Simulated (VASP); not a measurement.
# TlCl (Pm-3m) in VASP: a series of runs, part 2 of 2

VASP 6.6.1. The steps go on from the part before.

**4. Relaxation of cell and atoms, LDA**

This run uses another cell than the first one, of 28.18 Å³/atom, 0.806 times its volume.

INCAR reads:

```
SYSTEM = TlCl
ALGO = Normal
EDIFF = 1E-7
EDIFFG = -0.01
ENCUT = 500
GGA = CA
GGA_COMPAT = .FALSE.
IBRION = 2
ISIF = 3
ISMEAR = -1
LASPH = .TRUE.
LCHARG = .FALSE.
LREAL = .FALSE.
LWAVE = .FALSE.
NELM = 120
NELMIN = 4
NSW = 60
PREC = Accurate
SIGMA = 0.05
```

KPOINTS reads:

```
k-points
0
G
  7 7 7
  0 0 0
```

POSCAR reads:

```
TlCl
1.0
    3.8340000000      0.0000000000      0.0000000000
    0.0000000000      3.8340000000      0.0000000000
    0.0000000000      0.0000000000      3.8340000000
Tl Cl
1 1
Direct
    0.0000000000      0.0000000000      0.0000000000
    0.5000000000      0.5000000000      0.5000000000
```

Potentials or basis: VASP PAW LDA potentials, release 64 (Tl_d, Cl).

On the command line:

```console
$ cat potpaw_LDA.64/Tl_d/POTCAR potpaw_LDA.64/Cl/POTCAR > POTCAR
$ mpirun -np 1 vasp_std > vasp.out
```

OUTCAR:

```text
SYSTEM = TlCl
   EDIFF = 1E-7
   EDIFFG = -0.01
   ENCUT = 500
   GGA = CA
   IBRION = 2
   ISIF = 3
   ISMEAR = -1
   LASPH = .TRUE.
   LREAL = .FALSE.
   NELM = 120
   NELMIN = 4
   NSW = 60
   PREC = Accurate

 ion  position               nearest neighbor table
   1  0.000  0.000  0.000-   2 3.32   2 3.32   2 3.32   2 3.32   2 3.32   2 3.32   2 3.32   2 3.32

   2  0.500  0.500  0.500-   1 3.32   1 3.32   1 3.32   1 3.32   1 3.32   1 3.32   1 3.32   1 3.32

  LATTYP: Found a simple cubic cell.
 ALAT       =     3.8340000000

  Lattice vectors:

 A1 = (   3.8340000000,   0.0000000000,   0.0000000000)
 A2 = (   0.0000000000,   3.8340000000,   0.0000000000)
 A3 = (   0.0000000000,   0.0000000000,   3.8340000000)

Analysis of symmetry for initial positions (statically):
[... 160 lines left out ...]

 number of electron      19.9999991 magnetization

 Free energy of the ion-electron system (eV)
  ---------------------------------------------------
  ext. energy  EPLUGINS =         0.00000000
  ---------------------------------------------------
  free energy    TOTEN  =        -6.94346505 eV

  energy without entropy =       -6.94346505  energy(sigma->0) =       -6.94346505

 E-fermi :   3.3482     XC(G=0):  -9.5960

 val. band max:        2.2854525728   @ k =   0.4286   0.0000   0.0000
 cond. band min:       4.6224469663   @ k =   0.4286   0.0000   0.0000
 fundamental gap:      2.3369943935
 Fermi energy:         3.3481937897
[... 756 lines left out ...]
--------------------------------------- Ionic step        3  -------------------------------------------

 number of electron      20.0000000 magnetization

 Free energy of the ion-electron system (eV)
  ---------------------------------------------------
  ext. energy  EPLUGINS =         0.00000000
  ---------------------------------------------------
  free energy    TOTEN  =        -7.00980257 eV

  energy without entropy =       -7.00980257  energy(sigma->0) =       -7.00980257

 E-fermi :   4.5601     XC(G=0): -10.1199

 val. band max:        3.5536164575   @ k =   0.4286   0.0000   0.0000
 cond. band min:       5.7645742231   @ k =   0.4286   0.0000   0.0000
 fundamental gap:      2.2109577657
 Fermi energy:         4.5600799983
[... 367 lines left out ...]
  FREE ENERGIE OF THE ION-ELECTRON SYSTEM (eV)
  ---------------------------------------------------
  free  energy   TOTEN  =        -7.0098025663 eV

  energy  without entropy=       -7.0098025662  energy(sigma->0) =       -7.00980257

 reached required accuracy - stopping structural energy minimisation
```

CONTCAR:

```text
TlCl
   1.00000000000000
     3.6961547867724014    0.0000000000000000   -0.0000000000000000
     0.0000000000000000    3.6961547867724014    0.0000000000000000
     0.0000000000000000    0.0000000000000000    3.6961547867724014
  Tl              Cl
     1     1
Direct
     0.0000000000000000    0.0000000000000000    0.0000000000000000
     0.5000000000000000    0.5000000000000000    0.5000000000000000

  0.00000000E+00  0.00000000E+00  0.00000000E+00
  0.00000000E+00  0.00000000E+00  0.00000000E+00
```

Wall time 13 s (1 thread of Intel Xeon 6975P-C (Granite Rapids), shared host); peak memory 0.14 GiB.

What came out:

```yaml
Free_energy: -7.0098 eV
Relaxed_volume: 25.25 Å³/atom
Relaxed_cell: a = 3.696 Å, b = 3.696 Å, c = 3.696 Å, α = 90.00°, β = 90.00°, γ = 90.00°
Space_group_after_relaxing_to_0.05_Å: Pm-3m (No. 221)
Energy_gained_by_relaxing: 33.2 meV/atom
Ionic_steps: 3
Pressure_after_relaxing: -0.1 GPa
Band_gap_on_the_k_mesh: 2.21 eV, direct
```

The path:
| step | energy change (eV) | largest force (eV/Å) | pressure (GPa) | volume (Å³) |
| --- | --- | --- | --- | --- |
| 1 | 0.0000 | 0.0000 | -3.19 | 56.36 |
| 2 | -0.0614 | 0.0000 | -1.03 | 51.91 |
| 3 | -0.0663 | 0.0000 | -0.06 | 50.50 |

Final structure:
```
Tl Cl
1.0
     3.69615    0.00000    0.00000
     0.00000    3.69615    0.00000
     0.00000    0.00000    3.69615
Tl Cl
1 1
Direct
  0.00000 0.00000 0.00000
  0.50000 0.50000 0.50000
```

Levels at points of the mesh, in eV from the valence-band top:
| k point | band 8 | band 9 | band 10 | band 11 | band 12 | band 13 |
| --- | --- | --- | --- | --- | --- | --- |
| (0.00, 0.00, 0.00) | -1.83 | -1.83 | -1.83 | 7.57 | 7.57 | 8.32 |

Caveat: spin-orbit coupling is left out, which moves the levels of the heavy elements; the volume moved by -10 % from the deposited cell, more than functionals usually miss. A hybrid or GW would open this gap; LDA tends to underestimate it.

**5. Relaxation of cell and atoms, PBEsol**

This run uses another cell than the first one, of 28.18 Å³/atom, 0.806 times its volume.

INCAR reads:

```
PREC = Accurate ; ENCUT = 500
EDIFF = 1E-7 ; ISMEAR = -1
SIGMA = 0.05 ; LREAL = False
LASPH = True ; NELM = 120
ALGO = Normal ; ISIF = 3
LWAVE = False ; LCHARG = False
GGA = PS ; IBRION = 2
NSW = 60 ; EDIFFG = -0.01
GGA_COMPAT = False ; NELMIN = 4
```

KPOINTS reads:

```
Automatic mesh
0
Gamma
  7 7 7
```

POSCAR is that of step 4.

Potentials or basis: VASP PAW PBE potentials, release 64 (Tl_d, Cl).

On the command line:

```console
$ cat potpaw_PBE.64/Tl_d/POTCAR potpaw_PBE.64/Cl/POTCAR > POTCAR
$ mpirun -np 1 vasp_std > vasp.out
```

OUTCAR:

```text
PREC = Accurate
   ENCUT = 500
   EDIFF = 1E-7
   ISMEAR = -1
   LREAL = False
   LASPH = True
   NELM = 120
   ISIF = 3
   GGA = PS
   IBRION = 2
   NSW = 60
   EDIFFG = -0.01
   NELMIN = 4

 ion  position               nearest neighbor table
   1  0.000  0.000  0.000-   2 3.32   2 3.32   2 3.32   2 3.32   2 3.32   2 3.32   2 3.32   2 3.32

   2  0.500  0.500  0.500-   1 3.32   1 3.32   1 3.32   1 3.32   1 3.32   1 3.32   1 3.32   1 3.32

  LATTYP: Found a simple cubic cell.
 ALAT       =     3.8340000000

  Lattice vectors:

 A1 = (   3.8340000000,   0.0000000000,   0.0000000000)
 A2 = (   0.0000000000,   3.8340000000,   0.0000000000)
 A3 = (   0.0000000000,   0.0000000000,   3.8340000000)

Analysis of symmetry for initial positions (statically):
=====================================================================
 Subroutine PRICEL returns:
[... 176 lines left out ...]
  in kB      -14.1743958    -14.1743958    -14.1743958     -0.0000000      0.0000000     -0.0000000
  external PRESSURE =     -14.1743958 kB  Pullay stress =       0.0000000 kB
[... 59 lines left out ...]
--------------------------------------- Ionic step        3  -------------------------------------------

 number of electron      20.0000008 magnetization

 Free energy of the ion-electron system (eV)
  ---------------------------------------------------
  ext. energy  EPLUGINS =         0.00000000
  ---------------------------------------------------
  free energy    TOTEN  =        -6.47096234 eV

  energy without entropy =       -6.47096234  energy(sigma->0) =       -6.47096234

 E-fermi :   3.9981     XC(G=0):  -9.6313

 val. band max:        3.0062335171   @ k =   0.4286   0.0000   0.0000
 cond. band min:       5.3561174105   @ k =   0.4286   0.0000   0.0000
 fundamental gap:      2.3498838934
 Fermi energy:         3.9981427131

 k-point     1 :       0.0000    0.0000    0.0000
  band No.  band energies     occupation
      1     -10.8965      2.00000
      2      -6.8085      2.00000
      3      -6.8085      2.00000
      4      -6.5192      2.00000
      5      -6.5192      2.00000
      6      -6.5192      2.00000
      7      -1.5463      2.00000
      8       1.4213      2.00000
      9       1.4213      2.00000
     10       1.4213      2.00000
     11      10.7494      0.00000
     12      10.7494      0.00000
     13      11.1651      0.00000
     14      11.1651      0.00000
[... 350 lines left out ...]
  FREE ENERGIE OF THE ION-ELECTRON SYSTEM (eV)
  ---------------------------------------------------
  free  energy   TOTEN  =        -6.4709623407 eV

  energy  without entropy=       -6.4709623406  energy(sigma->0) =       -6.47096234

 reached required accuracy - stopping structural energy minimisation
```

OSZICAR:

```text
N       E                     dE             d eps       ncg     rms          rms(c)
DAV:   1     0.975959268922E+02    0.97596E+02   -0.10031E+04   568   0.123E+03
DAV:   2    -0.269061979042E+01   -0.10029E+03   -0.97170E+02   698   0.253E+02
DAV:   3    -0.676621436188E+01   -0.40756E+01   -0.40672E+01   626   0.465E+01
[... 27 lines left out ...]
DAV:   5    -0.647096024179E+01    0.12314E-04   -0.10951E-04   650   0.763E-02    0.256E-02
DAV:   6    -0.647096206558E+01   -0.18238E-05   -0.92266E-06   572   0.232E-02    0.745E-03
DAV:   7    -0.647096222487E+01   -0.15929E-06   -0.73193E-07   650   0.668E-03    0.321E-03
DAV:   8    -0.647096234354E+01   -0.11867E-06   -0.11886E-07   408   0.333E-03    0.567E-04
DAV:   9    -0.647096234070E+01    0.28426E-08   -0.50232E-09   280   0.648E-04
   3 F= -.64709623E+01 E0= -.64709623E+01  d E =-.137870E-01
```

CONTCAR:

```text
TlCl
   1.00000000000000
     3.7665006855666672    0.0000000000000000   -0.0000000000000000
    -0.0000000000000000    3.7665006855666672    0.0000000000000000
    -0.0000000000000000    0.0000000000000000    3.7665006855666672
  Tl              Cl
     1     1
Direct
     0.0000000000000000    0.0000000000000000    0.0000000000000000
     0.5000000000000000    0.5000000000000000    0.5000000000000000

  0.00000000E+00  0.00000000E+00  0.00000000E+00
  0.00000000E+00  0.00000000E+00  0.00000000E+00
```

Wall time 15 s (1 thread of Intel Xeon 6975P-C (Granite Rapids), shared host); peak memory 0.16 GiB.

What came out:

* Free energy: -6.4710 eV
* Relaxed volume: 26.72 Å³/atom
* Relaxed cell: a = 3.767 Å, b = 3.767 Å, c = 3.767 Å, α = 90.00°, β = 90.00°, γ = 90.00°
* Space group after relaxing (to 0.05 Å): Pm-3m (No. 221)
* Energy gained by relaxing: 6.9 meV/atom
* Ionic steps: 3
* Pressure after relaxing: 0.0 GPa
* Band gap on the k mesh: 2.35 eV, direct

The path:
```tsv
step	energy change (eV)	largest force (eV/Å)	pressure (GPa)	volume (Å³)
1	0.0000	0.0000	-1.42	56.36
2	-0.0123	0.0000	-0.51	54.35
3	-0.0138	0.0000	-0.01	53.43
```

Final structure:
```
Tl Cl
1.0
     3.76650    0.00000    0.00000
     0.00000    3.76650    0.00000
     0.00000    0.00000    3.76650
Tl Cl
1 1
Cartesian
  0.0000 0.0000 0.0000
  1.8832 1.8832 1.8832
```

Caveat: the PAW data sets were made with another functional, which shifts forces and pressure a little; spin-orbit coupling is left out, which moves the levels of the heavy elements. A k mesh can miss the band edges.

**6. Relaxation of cell and atoms, BLYP+D3(BJ)**

This run uses another cell than the first one, of 28.18 Å³/atom, 0.806 times its volume.

INCAR reads:

```
AGGAC = 1.0
AGGAX = 1.0
ALDAC = 0.0
ALDAX = 1.0
ALGO = Normal
EDIFF = 1E-7
EDIFFG = -0.01
ENCUT = 500
GGA = B5
GGA_COMPAT = F
IBRION = 2
ISIF = 3
ISMEAR = -1
IVDW = 12
LASPH = T
LCHARG = F
LREAL = F
LWAVE = F
NELM = 120
NELMIN = 4
NSW = 60
PREC = Accurate
SIGMA = 0.05
VDW_A1 = 0.4298
VDW_A2 = 4.2359
VDW_S6 = 1.0
VDW_S8 = 2.6996
```

KPOINTS reads:

```
k-points
0
Gamma
  7 7 7
```

POSCAR is that of step 5.

Potentials or basis: VASP PAW PBE potentials, release 64 (Tl_d, Cl).

On the command line:

```console
$ cat potpaw_PBE.64/Tl_d/POTCAR potpaw_PBE.64/Cl/POTCAR > POTCAR
$ mpirun -np 1 vasp_std > vasp.out
```

It took 86 s on 1 thread of Intel Xeon 6975P-C (Granite Rapids), shared host; peak memory 0.17 GiB.

It converged, with:

* Free energy: -6.8546 eV
* Relaxed volume: 34.95 Å³/atom
* Relaxed cell: a = 4.119 Å, b = 4.119 Å, c = 4.119 Å, α = 90.00°, β = 90.00°, γ = 90.00°
* Space group after relaxing (to 0.05 Å): Pm-3m (No. 221)
* Energy gained by relaxing: 150.0 meV/atom
* Ionic steps: 9
* Pressure after relaxing: 0.0 GPa
* Band gap on the k mesh: 2.79 eV, direct
* Dispersion energy per atom: -0.718 eV

Step by step:
| step | energy change (eV) | largest force (eV/Å) | pressure (GPa) | volume (Å³) |
| --- | --- | --- | --- | --- |
| 1 | 0.0000 | 0.0000 | 1.73 | 56.36 |
| 2 | -0.0837 | 0.0000 | 7.72 | 58.87 |
| 3 | -0.1399 | 0.0000 | 3.74 | 64.77 |
| 4 | -0.1262 | 0.0000 | -4.72 | 77.72 |
| 5 | -0.2998 | 0.0000 | 0.37 | 69.73 |
| 6 | -0.2989 | 0.0000 | -0.86 | 70.30 |
| 7 | -0.2210 | 0.0000 | 7.55 | 66.83 |
| 8 | -0.2999 | 0.0000 | -0.25 | 70.00 |
| 9 | -0.3000 | 0.0000 | -0.01 | 69.90 |

Final structure:
```
Tl Cl
1.0
     4.11928    0.00000    0.00000
     0.00000    4.11928    0.00000
     0.00000    0.00000    4.11928
Tl Cl
1 1
Direct
  0.00000 0.00000 0.00000
  0.50000 0.50000 0.50000
```

Levels at points of the mesh, in eV from the valence-band top:
| k point | band 7 | band 8 | band 9 | band 10 | band 11 | band 12 | band 13 | band 14 |
| --- | --- | --- | --- | --- | --- | --- | --- | --- |
| (0.00, 0.00, 0.00) | -4.14 | -0.59 | -0.59 | -0.59 | 6.97 | 6.97 | 6.97 | 8.47 |

Caveat: the volume moved by over 15 % at a fixed basis, so the end points are rough; the PAW data sets were made with another functional, which shifts forces and pressure a little; spin-orbit coupling is left out, which moves the levels of the heavy elements; the volume moved by +24 % from the deposited cell, more than functionals usually miss.

**7. Summary**

```tsv
task	level	potentials or basis	cell	gap on the mesh (eV)	pressure (GPa)	relaxed volume (Å³/atom)
single point	BLYP+D3(BJ)	VASP PAW PBE potentials, release 64 (Tl_d, Cl)	a = 4.120 Å, 2 atoms	2.79	-0.1	-
relaxation of cell and atoms	PBE	VASP PAW PBE potentials, release 64 (Tl_d, Cl)	relaxed from a = 3.834 Å, 2 atoms	2.60	0.0	29.60
relaxation of cell and atoms	LDA	VASP PAW LDA potentials, release 64 (Tl_d, Cl)	relaxed from a = 3.834 Å, 2 atoms	2.21	-0.1	25.25
relaxation of cell and atoms	PBEsol	VASP PAW PBE potentials, release 64 (Tl_d, Cl)	relaxed from a = 3.834 Å, 2 atoms	2.35	0.0	26.72
relaxation of cell and atoms	BLYP+D3(BJ)	VASP PAW PBE potentials, release 64 (Tl_d, Cl)	relaxed from a = 3.834 Å, 2 atoms	2.79	0.0	34.95
```

Alike in all rows: no spin polarisation; k mesh 7 × 7 × 7; cutoff (eV) 500; smearing fermi-dirac 0.05 eV.

Caveats: spin-orbit coupling is left out, which moves the levels of the heavy elements; the PAW data sets were made with another functional, which shifts forces and pressure a little (some runs); the volume moved by -10 % from the deposited cell, more than functionals usually miss (some runs); the volume moved by over 15 % at a fixed basis, so the end points are rough (some runs); the volume moved by +24 % from the deposited cell, more than functionals usually miss (some runs).

Total energies depend on the potentials used, so only differences within one code and one set of settings carry meaning.
